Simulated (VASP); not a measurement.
Wanted: the native input for a VASP 6.6.1 run.

```yaml
Task: single point
Functional: PBEsol
Potentials_or_basis: VASP PAW PBE potentials, release 64 (N, Cl, H)
Cutoff: 520 eV
k_mesh: 1 × 1 × 1
Occupations: fermi-dirac, width 0.05 eV
Spin: no spin polarisation
Dipole_correction: no
Further_INCAR_settings: LREAL = Auto; ALGO = Normal; EDIFF = 1e-06; NBANDS = 61
```

The structure of HN2Cl lies in POSCAR:

```
HN2Cl
1.0
    8.4319830000      0.0000000000      0.0000000000
    0.0000000000      8.4319830000      0.0000000000
    0.0000000000      0.0000000000      8.4319830000
N Cl H
10 5 5
Direct
    0.1872750455      0.8641739434      0.3171851746
    0.1391962009      0.8068090270      0.4281317930
    0.8295201734      0.1754035794      0.5420433129
    0.7493136549      0.1083968030      0.4658097627
    0.2780603329      0.2299459095      0.6275273563
    0.3801003868      0.1493005856      0.6241236492
    0.3831008673      0.5942493006      0.6836114352
    0.3300172688      0.5499773897      0.5732577971
    1.0128696891      0.5058003556      0.9570939600
    1.0527891245      0.6188935628      1.0181353544
    0.4959094438      0.3764713473      0.1843338631
    0.1222013849      0.0664137961      0.0062737318
    0.8021956401      0.6668656709      0.2400028558
    0.3773845369      0.7708032618      0.1147535520
    0.8023379554      0.8493968738      0.8066429925
    0.3867892049      0.4152759796      0.2965257401
    0.2277163035      0.1022298076      0.1012098815
    0.7165692815      0.7685973750      0.3111604945
    0.4480203530      0.6920080365      0.0004743843
    0.6744558190      0.7580423253      0.8009859602
```

The input as run:

INCAR

```
PREC = Accurate ; ENCUT = 520
EDIFF = 1E-6 ; ISMEAR = -1
SIGMA = 0.05 ; LREAL = Auto
LASPH = T ; NELM = 100
ALGO = Normal ; ISIF = 2
LWAVE = F ; LCHARG = F
GGA = PS ; NBANDS = 61
```

KPOINTS

```
Automatic mesh
0
Gamma
  1 1 1
```

Potentials or basis: VASP PAW PBE potentials, release 64 (N, Cl, H).

The run is started by

```sh
$ cat potpaw_PBE.64/N/POTCAR potpaw_PBE.64/Cl/POTCAR potpaw_PBE.64/H/POTCAR > POTCAR
$ mpirun -np 1 vasp_gam > vasp.out
```

Results of the run:

```json
{
  "Pressure": "0.6 GPa",
  "Largest force": "3.445 eV/Å"
}
```

Caveat: the k points lie up to 0.75 Å⁻¹ apart; the standard files for N, O and F lose accuracy on very short bonds; the PAW data sets were made with another functional, which shifts forces and pressure a little.

Wall time 48 s on 1 thread of Intel(R) Xeon(R) 6975P-C (Granite Rapids), on a shared host, peak memory 0.54 GiB.
